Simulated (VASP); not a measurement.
**Bi: single point with b88 exchange, pbe correlation**

Crystal: Bi.

```
CELL_PARAMETERS angstrom
2.26750 1.30914 3.93800
-2.26750 1.30914 3.93800
0.00000 -2.61828 3.93800
ATOMIC_POSITIONS crystal
Bi 0.76329 0.76908 0.75843
Bi 0.23353 0.23946 0.22859
```

This cell differs from its parent crystal: atoms moved at random.

- Program: VASP 6.6.1
- Task: single point
- Functional: b88 exchange, pbe correlation
- Potentials or basis: VASP PAW PBE potentials, release 64 (Bi_d)
- Cutoff: 500 eV
- k mesh: 6 × 6 × 6
- Occupations: fermi-dirac, width 0.1 eV
- Spin: non-collinear spin, zero start, spin-orbit coupling
- Starting moments: [[0.0, 0.0, 0.0], [0.0, 0.0, 0.0]] μB
- Dipole correction: no
- Further INCAR settings: ALGO = Normal; EDIFF = 1e-06; NBANDS = 42

| Quantity | Value |
| --- | --- |
| Pressure | 2.6 GPa |
| Largest force | 0.007 eV/Å |
| Net moment | 0.00 μB per cell |
| Valence electrons inside the program's atomic spheres | Bi 12.81 |

Forces on the atoms (eV/Å):
```
Bi  -0.001  0.001 -0.007
Bi   0.001 -0.001  0.007
```

Stress tensor (GPa, compression positive):
```
2.63 0.00 0.00
0.00 2.63 0.00
0.00 0.00 2.46
```

Moments on the atoms (μB; x, y, z):
```
Bi  0.00 0.00 0.00
Bi  0.00 0.00 0.00
```

It took 9.9 min on 1 thread of Intel(R) Xeon(R) Platinum 8259CL CPU @ 2.50GHz (Skylake/Cascade Lake), on a shared host, peak memory 0.63 GiB.

Caveat: the cell differs from its parent crystal (atoms moved at random); the PAW data sets were made with another functional, which shifts forces and pressure a little.
